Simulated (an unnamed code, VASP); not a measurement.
# BeTe: VASP beside the unnamed code

The input INCAR:

```
PREC = Accurate
ENCUT = 600
EDIFF = 1E-6
ISMEAR = 0
SIGMA = 0.1
LREAL = F
LASPH = T
NELM = 80
ALGO = Normal
ISIF = 3
LWAVE = F
LCHARG = F
GGA = PE
IBRION = 2
NSW = 90
EDIFFG = -0.04
```

File KPOINTS:

```
regular mesh
0
Gamma
  8 8 8
```

Contents of POSCAR:

```
BeTe
1.0
   -1.7375302600      1.7375302600      5.9430843000
    1.7375302600     -1.7375302600      5.9430843000
    1.7375302600      1.7375302600     -5.9430843000
Be Te
2 2
Direct
    0.0000000000      0.0000000000      0.0000000000
    0.7500000000      0.2500000000      0.5000000000
    0.5000000000      0.5000000000      0.0000000000
    0.2500000000      0.7500000000      0.5000000000
```

Input for the unnamed code:

```yaml
crystal:
  lattice:
    - [-1.73753026, 1.73753026, 5.9430843]
    - [1.73753026, -1.73753026, 5.9430843]
    - [1.73753026, 1.73753026, -5.9430843]
  atoms:
    - { symbol: Be, position: [0.0, 0.0, 0.0] }
    - { symbol: Be, position: [0.75, 0.25, 0.5] }
    - { symbol: Te, position: [0.5, 0.5, 0.0] }
    - { symbol: Te, position: [0.25, 0.75, 0.5] }
basis:
  ecutwfc: 420
kpoints:
  mp_grid: { grid: [8, 8, 8] }
hamiltonian:
  xc: pbe
scf:
  occupations: { method: gaussian, width: 0.1 }
  lower_state_search: "off"
output:
  forces: true
  stress: true
  eigenvalues: true
relax:
  adjacent_minimum: "off"
  f_tol: 0.04
  max_steps: 70
  cell: { stress_tol: 0.4 }
```

Change from the starting cell: species swapped into the TaP type (I4_1/amd, No. 141).

Alike in both runs: task relaxation of cell and atoms; functional PBE; k mesh 8 × 8 × 8; occupations gaussian, width 0.1 eV; no spin polarisation.

|  | VASP | unnamed code |
| --- | --- | --- |
| version | VASP 6.6.1 | unnamed code |
| potentials or method | VASP PAW PBE potentials, release 64 (Be, Te), cutoff 600 eV | scalar-relativistic, plane waves, PAW |
| valence electrons in the cell | 16 | 36 |

The unnamed code gave:

* gap on the k mesh at the Fermi level, each at its own relaxed structure (eV): none
* relaxed volume (Å³/atom): 27.57
* relaxed length of the cell vector where the two differ most in proportion (Å): 9.012

**Question.** Estimate VASP's values.

**Answer.** gap on the k mesh at the Fermi level, each at its own relaxed structure (eV): none; relaxed volume (Å³/atom): 29.47; relaxed length of the cell vector where the two differ most in proportion (Å): 9.565.

A gap of «none» marks a metal or a gap that the smearing closes. One of these differences is far larger than is usual between the two programs; its cause wasn't traced. VASP's potentials hold 16 valence electrons a cell and the unnamed code's 36, so a difference there can come from the potentials and not from the codes.

Spin-orbit coupling is off throughout. Noted on VASP's run: the volume moved by over 15 %.

Time and hardware:

|  | VASP | unnamed code |
| --- | --- | --- |
| wall time | not given | 26 s |
| run on | 1 core | 1 thread |
| processor | Intel Xeon 6975P-C (Granite Rapids) | AMD EPYC 9R45 (Zen 5) |
| launch command | `mpirun -np 1 vasp_std > vasp.out` | `dft run input.yaml --threads 1 --pin off --max-ram 2048MiB --backend cpu --events-out ev --progress --plain --runs-dir out` |

Each time is that of a single run on a shared host, so it is rough. The unnamed code's time covers its whole relaxation, of 13 steps. The unnamed code was a development build. These times show the scale of the cost.
